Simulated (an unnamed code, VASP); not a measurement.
**Ta2C in VASP and in the unnamed code**

Contents of POSCAR:

```
Ta2C
1.0
    3.1101644578      0.0000000000      0.0000000000
   -1.5550822289      2.6934814304      0.0000000000
    0.0000000000      0.0000000000      4.5469150292
Ta C
2 1
Direct
    0.3333333333      0.6666666667      0.2535635792
    0.6666666667      0.3333333333      0.7464364208
    0.0000000000      0.0000000000      0.0000000000
```

File INCAR.step1:

```
SYSTEM = Ta2C
ALGO = Normal ; EDIFF = 1E-4
ENCUT = 520 ; GGA = PE
ISMEAR = 0 ; LASPH = .TRUE.
LCHARG = .FALSE. ; LREAL = .FALSE.
LWAVE = .TRUE. ; NBANDS = 20
NELM = 80 ; PREC = Accurate
SIGMA = 0.15
```

File INCAR.step2:

```
SYSTEM = Ta2C
ALGO = Normal ; EDIFF = 1E-6
ENCUT = 520 ; ISIF = 2
ISMEAR = 0 ; ISTART = 1
LASPH = .TRUE. ; LCHARG = .FALSE.
LMIXTAU = .TRUE. ; LREAL = .FALSE.
LWAVE = .FALSE. ; METAGGA = R2SCAN
NBANDS = 20 ; NELM = 80
PREC = Accurate ; SIGMA = 0.15
```

Contents of KPOINTS:

```
k-points
0
G
  18 18 10
  0 0 0
```

Input for the unnamed code:

```yaml
crystal:
  lattice:
    - [3.1101644578, 0.0, 0.0]
    - [-1.5550822289, 2.6934814304, 0.0]
    - [0.0, 0.0, 4.5469150292]
  atoms:
    - { symbol: Ta, position: [0.3333333333, 0.6666666667, 0.2535635792] }
    - { symbol: Ta, position: [0.6666666667, 0.3333333333, 0.7464364208] }
    - { symbol: C, position: [0.0, 0.0, 0.0] }
basis:
  ecutwfc: 500
kpoints:
  mp_grid: { grid: [18, 18, 10] }
hamiltonian:
  xc: r2scan
scf:
  occupations: { method: gaussian, width: 0.15 }
output:
  forces: true
  stress: true
  eigenvalues: true
```

Change from the starting cell: strain +0.000 along x and y, -0.080 along z, atoms carried along.

Alike in both runs: task single point; functional r2SCAN; k mesh 18 × 18 × 10; occupations gaussian, width 0.15 eV; no spin polarisation.

|  | VASP | unnamed code |
| --- | --- | --- |
| version | VASP 6.6.1 | unnamed code |
| potentials or method | VASP PAW PBE potentials, release 64 (Ta_pv, C) | scalar-relativistic, plane waves, PAW |
| plane-wave cutoff (eV) | 520 | 500 |
| valence electrons in the cell | 26 | 30 |

The unnamed code gave:

```
gap on the k mesh at the Fermi level (eV)                     : none
pressure (GPa)                                                : 30.0
traceless stress, the component that is largest in VASP (GPa) : 24.62
rms of the force components (eV/Å)                            : 0.329
```

**Question.** Estimate VASP's values.

**Answer.** gap on the k mesh at the Fermi level (eV): none; pressure (GPa): 31.2; traceless stress, the component that is largest in VASP (GPa): 24.54; rms of the force components (eV/Å): 0.361.

VASP's potentials were made for PBE, not for r2SCAN. Atom by atom the forces differ by 0.032 eV/Å (rms over components). A gap of «none» marks a metal or a gap that the smearing closes. Both programs put the cell under a high pressure, so it lies far from rest at this level. VASP's potentials hold 26 valence electrons a cell and the unnamed code's 30, so a difference there can come from the potentials and not from the codes.

Neither program's run includes spin-orbit coupling.

Run times:

|  | VASP | unnamed code |
| --- | --- | --- |
| wall time | not given | 10 s |
| run on | 1 core | 2 threads |
| processor | Intel Xeon 8259CL | AMD EPYC 7R43 (Zen 3) |
| launch command | `mpirun -np 1 vasp_std > vasp.out` | `dft run input.yaml --threads 2 --pin off --max-ram 5120MiB --backend cpu --events-out ev --progress --plain --runs-dir out` |

Each run was timed once on a shared host, so it is rough. A run may also have computed things that aren't shown. The unnamed code was a development build. These times show the scale of the cost.
